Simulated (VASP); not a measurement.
# HfO2 (fluorite type) (Fm-3m) in VASP: further runs

The runs below take HfO2 (fluorite type) through single point, with PBE.

Program: VASP 6.6.1. These are calculated values, not measurements. Logs are shortened: lines on timing, memory, paths and dates and some standing lists are left out, and cuts for length are marked.

### Step 1. The cell of the first run

The structure is cubic, space group Fm-3m (No. 225). The conventional cell has a = 4.731 Å, b = 4.731 Å, c = 4.731 Å, α = 90.00°, β = 90.00°, γ = 90.00°. Within 2.7 Å of Hf (site symmetry m-3m) lie 8 O at 2.05 Å. Within 2.7 Å of O (site symmetry -43m) lie 4 Hf at 2.05 Å and 6 O at 2.37 Å.

### Step 2. Single point, PBE

INCAR

```
ALGO = Normal
EDIFF = 1E-6
ENCUT = 520
GGA = PE
ISIF = 2
ISMEAR = -1
LASPH = T
LCHARG = T
LELF = T
LREAL = F
LVHAR = T
LWAVE = F
NBANDS = 18
NELM = 100
PREC = Accurate
SIGMA = 0.05
```

KPOINTS

```
k-points
0
Gamma
  12 12 12
```

POSCAR

```
HfO2
1.0
    0.0000000000      2.3655472230      2.3655472230
    2.3655472230      0.0000000000      2.3655472230
    2.3655472230      2.3655472230      0.0000000000
Hf O
1 2
Direct
    0.0000000000      0.0000000000      0.0000000000
    0.2500000000      0.2500000000      0.2500000000
    0.7500000000      0.7500000000      0.7500000000
```

Potentials or basis: VASP PAW PBE potentials, release 64 (Hf_pv, O).

Started as:

```sh
$ cat potpaw_PBE.64/Hf_pv/POTCAR potpaw_PBE.64/O/POTCAR > POTCAR
$ mpirun -np 1 vasp_std > vasp.out
```

OUTCAR:

```text
EDIFF = 1E-6
   ENCUT = 520
   GGA = PE
   ISIF = 2
   ISMEAR = -1
   LASPH = T
   LREAL = F
   NELM = 100
   PREC = Accurate

 ion  position               nearest neighbor table
   1  0.000  0.000  0.000-   3 2.05   3 2.05   3 2.05   2 2.05   3 2.05   2 2.05   2 2.05   2 2.05

   2  0.250  0.250  0.250-   1 2.05   1 2.05   1 2.05   1 2.05
   3  0.750  0.750  0.750-   1 2.05   1 2.05   1 2.05   1 2.05

  LATTYP: Found a face centered cubic cell.
 ALAT       =     4.7310944460

  Lattice vectors:

 A1 = (   0.0000000000,   2.3655472230,   2.3655472230)
 A2 = (   2.3655472230,   0.0000000000,   2.3655472230)
 A3 = (   2.3655472230,   2.3655472230,   0.0000000000)

Analysis of symmetry for initial positions (statically):
=====================================================================
 Subroutine PRICEL returns:
 Original cell was already a primitive cell.

 Routine SETGRP: Setting up the symmetry group for a
 face centered cubic supercell.

 Subroutine GETGRP returns: Found 48 space group operations
 (whereof 48 operations were pure point group operations)
 out of a pool of 48 trial point group operations.

The static configuration has the point symmetry O_h .

Analysis of symmetry for dynamics (positions and initial velocities):
=====================================================================
 Subroutine PRICEL returns:
 Original cell was already a primitive cell.

 Routine SETGRP: Setting up the symmetry group for a
 face centered cubic supercell.

 Subroutine GETGRP returns: Found 48 space group operations
 (whereof 48 operations were pure point group operations)
 out of a pool of 48 trial point group operations.

The dynamic configuration has the point symmetry O_h .

 Subroutine INISYM returns: Found 48 space group operations
 (whereof 48 operations are pure point group operations),
 and found     1 'primitive' translations

----------------------------------------------------------------------------------------

                                     Primitive cell

  volume of cell :      26.4743

  direct lattice vectors                    reciprocal lattice vectors
     0.000000000  2.365547223  2.365547223    -0.211367583  0.211367583  0.211367583
[... 82 lines left out ...]
   ISPIN  =      1    spin polarized calculation?
   LNONCOLLINEAR =      F non collinear calculations
   LSORBIT =      F    spin-orbit coupling
   LASPH  =      T    aspherical Exc in radial PAW
   ENCUT  =  520.0 eV  38.22 Ry    6.18 a.u.   6.22  6.22  6.22*2*pi/ulx,y,z
   NELM   =    100;   NELMIN=  2; NELMDL= -5     # of ELM steps
   EDIFF  = 0.1E-05   stopping-criterion for ELM
   LREAL  =      F    real-space projection
   EDIFFG = 0.1E-04   stopping-criterion for IOM
   NSW    =      0    number of steps for IOM
   IBRION =     -1    ionic relax: 0-MD 1-quasi-New 2-CG
   NFREE  =      0    steps in history (QN), initial steepest desc. (CG)
   ISIF   =      2    stress and relaxation
   ISYM   =      2    0-nonsym 1-usesym 2-fastsym
   POTIM  = 0.5000    time-step for ionic-motion
   TEBEG  =    0.0;   TEEND  =   0.0 temperature during run
   PSTRESS=    0.0 pullay stress
   NELECT =      22.0000    total number of electrons
   NUPDOWN=      -1.0000    fix difference up-down
   EMIN   =  10.00;   EMAX   =-10.00  energy-range for DOS
   EFERMI =   0.00;   METHOD = LEGACY
   ISMEAR =    -1;   SIGMA  =   0.05  broadening in eV -4-tet -1-fermi 0-gaus
   EFERMI_NEDOS =   21; number of points for ismear=-14 and -15
   IALGO  =     38    algorithm
   IMIX   =      4    mixing-type and parameters
     AMIX     =   0.40;   BMIX     =  1.00
     AMIX_MAG =   1.60;   BMIX_MAG =  1.00
  volume/ion in A,a.u.               =       8.82        59.55
  Fermi-wavevector in a.u.,A,eV,Ry     =   1.539126  2.908526 32.230951  2.368908
  Thomas-Fermi vector in A             =   2.645398
   LORBIT       =      0    0 simple, 1 ext, 2 COOP (PROOUT), +10 PAW based schemes
   GGA     = PE    functional components
   LHFCALC =     F    Hartree Fock is set to
   AEXX    =    0.0000 exact exchange contribution
   IVDW    =     0    specifies the selected vdW correction
   LEPSILON=     F    determine dielectric tensor
   LRPA    =     F    only Hartree local field effects (RPA)
 non-spin polarized calculation
  energy-cutoff  :      520.00
  volume of cell :       26.47
 maximum number of plane-waves:       725
 NGX is ok and might be reduce to    28
   NGX = 13   NGY = 13   NGZ = 13

 number of electron      21.9999997 magnetization

 Free energy of the ion-electron system (eV)
  ---------------------------------------------------
  ext. energy  EPLUGINS =         0.00000000
  ---------------------------------------------------
  free energy    TOTEN  =       -28.92278574 eV

  energy without entropy =      -28.92278574  energy(sigma->0) =      -28.92278574

 E-fermi :   7.1720     XC(G=0): -12.9918

 val. band max:        6.2169549481   @ k =   0.5000   0.5000   0.0000
 cond. band min:      10.5276276534   @ k =   0.0000   0.0000   0.0000
 fundamental gap:      4.3106727053
 Fermi energy:         7.1719624908

 k-point     1 :       0.0000    0.0000    0.0000
  band No.  band energies     occupation
      1     -22.5763      2.00000
      2     -22.5763      2.00000
      3     -22.5763      2.00000
      4     -13.9110      2.00000
      5      -9.7501      2.00000
      6      -0.5539      2.00000
[... 481 lines left out ...]
      5     -10.4492      2.00000
      6       0.3348      2.00000
[... 10 lines left out ...]
     17      18.2345      0.00000
     18      20.9038      0.00000

 [... further k-points ...]

------------------------ aborting loop because EDIFF is reached ----------------------------------------

  FORCE on cell =-STRESS in cart. coord.  units (eV):
  Direction    XX          YY          ZZ          XY          YZ          ZX
  --------------------------------------------------------------------------------------
  -------------------------------------------------------------------------------------
  Total       13.5861707     13.5861707     13.5861707     -0.0000000     -0.0000000      0.0000000
  in kB      822.2100633    822.2100633    822.2100633     -0.0000000     -0.0000000      0.0000000
  external PRESSURE =     822.2100633 kB  Pullay stress =       0.0000000 kB

 VOLUME and BASIS-vectors are now :
 -----------------------------------------------------------------------------
  energy-cutoff  :      520.00
  volume of cell :       26.47
      direct lattice vectors                 reciprocal lattice vectors
     0.000000000  2.365547223  2.365547223    -0.211367583  0.211367583  0.211367583
     2.365547223  0.000000000  2.365547223     0.211367583 -0.211367583  0.211367583
     2.365547223  2.365547223  0.000000000     0.211367583  0.211367583 -0.211367583

 POSITION                                       TOTAL-FORCE (eV/Angst)
 -----------------------------------------------------------------------------------
      0.00000      0.00000      0.00000        -0.000000     -0.000000     -0.000000
      1.18277      1.18277      1.18277         0.000000      0.000000      0.000000
      3.54832      3.54832      3.54832        -0.000000      0.000000     -0.000000
 -----------------------------------------------------------------------------------
    total drift:                                0.000000      0.000000      0.000000

  FREE ENERGIE OF THE ION-ELECTRON SYSTEM (eV)
  ---------------------------------------------------
  free  energy   TOTEN  =       -28.9227857389 eV

  energy  without entropy=      -28.9227857388  energy(sigma->0) =      -28.92278574
```

stdout:

```text
POSCAR found type information on POSCAR HfO
 POSCAR found :  2 types and       3 ions
 scaLAPACK will be used
 LDA part: xc-table for (Slater+PW92), standard interpolation
 POSCAR, INCAR and KPOINTS ok, starting setup
 FFT: planning ... GRIDC
 FFT: planning ... GRID_SOFT
 FFT: planning ... GRID
 WAVECAR not read
 entering main loop
```

It took 27 s on 1 thread of Intel Xeon Platinum 8488C (Sapphire Rapids), shared host; peak memory 0.17 GiB.

Results:

* Free energy: -28.9228 eV
* Pressure: 82.2 GPa
* Band gap on the k mesh: 4.31 eV (least direct gap 4.35 eV)

Levels at points of the mesh, in eV from the valence-band top:
| k point | band 9 | band 10 | band 11 | band 12 | band 13 | band 14 |
| --- | --- | --- | --- | --- | --- | --- |
| (0.00, 0.00, 0.00) | -0.72 | -0.72 | -0.72 | 4.31 | 4.31 | 7.51 |
| (0.50, 0.00, 0.00) | -3.19 | -2.04 | -2.04 | 5.35 | 5.35 | 9.15 |
| (0.50, 0.50, 0.00) | -1.92 | -1.92 | 0.00 | 4.35 | 6.64 | 8.75 |

Caveat: the cell stands under pressure; spin-orbit coupling is left out, which moves the levels of the heavy elements.

### Step 3. Single point, PBE

INCAR

```
SYSTEM = HfO2
PREC = Accurate
ENCUT = 520
EDIFF = 1E-7
ISMEAR = -1
SIGMA = 0.05
LREAL = .False.
LASPH = .True.
NELM = 100
ALGO = Normal
ISIF = 2
LWAVE = .False.
LCHARG = .False.
GGA = PE
NBANDS = 18
```

KPOINTS

```
regular mesh
0
Gamma
  12 12 12
  0 0 0
```

POSCAR

```
HfO2
1.0
    0.0000000000      2.3657653998      2.3657653998
    2.3657653998      0.0000000000      2.3657653998
    2.3657653998      2.3657653998      0.0000000000
Hf O
1 2
Direct
    0.0000000000      0.0000000000      0.0000000000
    0.2500000000      0.2500000000      0.2500000000
    0.7500000000      0.7500000000      0.7500000000
```

Potentials or basis: VASP PAW PBE potentials, release 64 (Hf_pv, O).

Started as:

```sh
$ cat potpaw_PBE.64/Hf_pv/POTCAR potpaw_PBE.64/O/POTCAR > POTCAR
$ mpirun -np 1 vasp_std > vasp.out
```

Wall time 26 s (1 thread of Intel Xeon Platinum 8488C (Sapphire Rapids), shared host); peak memory 0.18 GiB.

Results (log left out):

```
Free energy            : -28.9266 eV
Pressure               : 82.1 GPa
Band gap on the k mesh : 4.31 eV (least direct gap 4.35 eV)
```

Levels at points of the mesh, in eV from the valence-band top:
| k point | band 9 | band 10 | band 11 | band 12 | band 13 | band 14 |
| --- | --- | --- | --- | --- | --- | --- |
| (0.00, 0.00, 0.00) | -0.72 | -0.72 | -0.72 | 4.31 | 4.31 | 7.51 |
| (0.50, 0.00, 0.00) | -3.19 | -2.04 | -2.04 | 5.35 | 5.35 | 9.15 |
| (0.50, 0.50, 0.00) | -1.92 | -1.92 | 0.00 | 4.35 | 6.64 | 8.75 |

Caveat: the cell stands under pressure; spin-orbit coupling is left out, which moves the levels of the heavy elements. A k mesh can miss the band edges.
